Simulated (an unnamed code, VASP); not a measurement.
# One calculation of InP, two programs

```xyz
2
Lattice="2.9393 2.9393 0.0000 -2.9393 2.9393 0.0000 0.0000 2.9393 2.9393" Properties=species:S:1:pos:R:3 pbc="T T T"
In    0.0000    0.0000    0.0000
P     1.4696    4.4089    1.4696
```

Change from the starting cell: unstrained.

Alike in both runs: task single point; functional PBEsol; k mesh 8 × 8 × 8; occupations fermi-dirac, width 0.01 eV; non-collinear spin, spin-orbit coupling.

|  | VASP | unnamed code |
| --- | --- | --- |
| version | VASP 6.6.1 | unnamed code |
| potentials or method | VASP PAW PBE potentials, release 64 (In_d, P), cutoff 520 eV | all-electron LAPW |

|  | VASP | unnamed code | unnamed code less VASP |
| --- | --- | --- | --- |
| pressure (GPa) | -0.1 | -0.1 | -0.02 |

VASP's potentials were made for PBE, not for PBEsol. The unnamed code ran all-electron here, and VASP with PAW potentials.

Cost of the runs:

|  | VASP | unnamed code |
| --- | --- | --- |
| wall time | not given | 57 s |
| run on | 1 core | 1 thread |
| processor | Intel Xeon 8259CL | Intel Xeon at 2.3 GHz |
| launch command | `mpirun -np 1 vasp_ncl > vasp.out` | `dft run input.yaml --threads 1 --pin off --max-ram 3072MiB --backend cpu --events-out ev --progress --plain --runs-dir out` |

Each time is that of a single run on a host shared with other jobs, which can slow it. A run may also have computed things that aren't shown. The unnamed code was a development build. These times show the scale of the cost.
